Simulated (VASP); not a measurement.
## MgB2: single point with r2SCAN

The system is MgB2.

```
Mg B
1.0
     3.10243    0.00000    0.00000
    -1.55122    2.68679    0.00000
     0.00000    0.00000    3.57166
Mg B
1 2
Direct
  0.00000 0.00000 0.00000
  0.33333 0.66667 0.50000
  0.66667 0.33333 0.50000
```

```yaml
Program: VASP 6.6.1
Task: single point
Functional: r2SCAN
Potentials_or_basis: VASP PAW PBE potentials, release 64 (Mg_sv, B)
Cutoff: 920 eV
k_mesh: 14 × 14 × 12
Occupations: gaussian, width 0.05 eV
Spin: no spin polarisation
Dipole_correction: no
Further_INCAR_settings: ALGO = Normal; EDIFF = 1e-06; NBANDS = 15
```

```json
{
  "Pressure": "-5.3 GPa",
  "Band gap on the k mesh": "zero (bands 8 and 9 overlap by 3.02 eV)"
}
```

Stress tensor (GPa, compression positive):
```
-5.40  0.00  0.00
 0.00 -5.40  0.00
 0.00  0.00 -5.23
```

Levels at points of the mesh, in eV from the Fermi level:
| k point | band 4 | band 5 | band 6 | band 7 | band 8 | band 9 | band 10 | band 11 | band 12 | band 13 |
| --- | --- | --- | --- | --- | --- | --- | --- | --- | --- | --- |
| (0.00, 0.00, 0.00) | -43.44 | -13.06 | -3.15 | 0.41 | 0.41 | 1.78 | 6.60 | 6.60 | 8.33 | 10.62 |
| (0.50, 0.00, 0.00) | -43.44 | -9.07 | -8.16 | -2.26 | 0.16 | 3.19 | 4.12 | 5.55 | 7.60 | 13.31 |
| (0.00, 0.00, 0.50) | -43.45 | -11.84 | -7.63 | 0.78 | 0.78 | 6.91 | 6.91 | 8.51 | 10.09 | 10.53 |
| (0.50, 0.00, 0.50) | -43.44 | -8.13 | -7.28 | -3.66 | -1.98 | -1.19 | 5.92 | 9.43 | 9.53 | 13.74 |

Run time: 7.2 min on 1 thread of Intel(R) Xeon(R) Platinum 8259CL CPU @ 2.50GHz (Skylake/Cascade Lake), with other jobs on the host, peak memory 0.31 GiB.

Caveat: the cell stands under tension; the PAW data sets were made with another functional, which shifts forces and pressure a little.
